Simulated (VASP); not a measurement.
A run of VASP 6.6.1 is set up as follows.

File INCAR:

```
PREC = Accurate ; ENCUT = 520
EDIFF = 1E-6 ; ISMEAR = 0
SIGMA = 0.02 ; LREAL = F
LASPH = T ; NELM = 120
ALGO = Normal ; ISIF = 2
LWAVE = F ; LCHARG = T
LDIPOL = T ; IDIPOL = 3
DIPOL = 0.5 0.5 0.500 ; LELF = T
LVHAR = T ; LVACPOTAV = T
NBANDS = 11 ; GGA_COMPAT = F
NELMDL = -8
```

KPOINTS

```
Automatic mesh
0
Gamma
  9 9 1
```

POSCAR

```
MgO
1.0
    3.0830000000      0.0000000000      0.0000000000
   -1.5415000000      2.6699563199      0.0000000000
    0.0000000000      0.0000000000     28.0000000000
Mg O
1 1
Direct
    0.3333333333      0.6666666667      0.5101964286
    0.6666666667      0.3333333333      0.4898035714
```

Potentials or basis: VASP PAW LDA potentials, release 64 (Mg, O).

The run is started by

```sh
$ cat potpaw_LDA.64/Mg/POTCAR potpaw_LDA.64/O/POTCAR > POTCAR
$ mpirun -np 1 vasp_std > vasp.out
```

**Question.** Estimate the band gap on the k mesh.

**Answer.** 1.42 eV, direct.

**Question.** Estimate the largest force.

**Answer.** 2.476 eV/Å.

Forces on the atoms (eV/Å):
```
Mg   0.000  0.000 -2.476
O    0.000  0.000  2.476
```

The LDA single point behind this (2 atoms in its input) took 23 s on one MPI rank of Intel Xeon 6975P-C (Granite Rapids). The host was shared with other jobs.
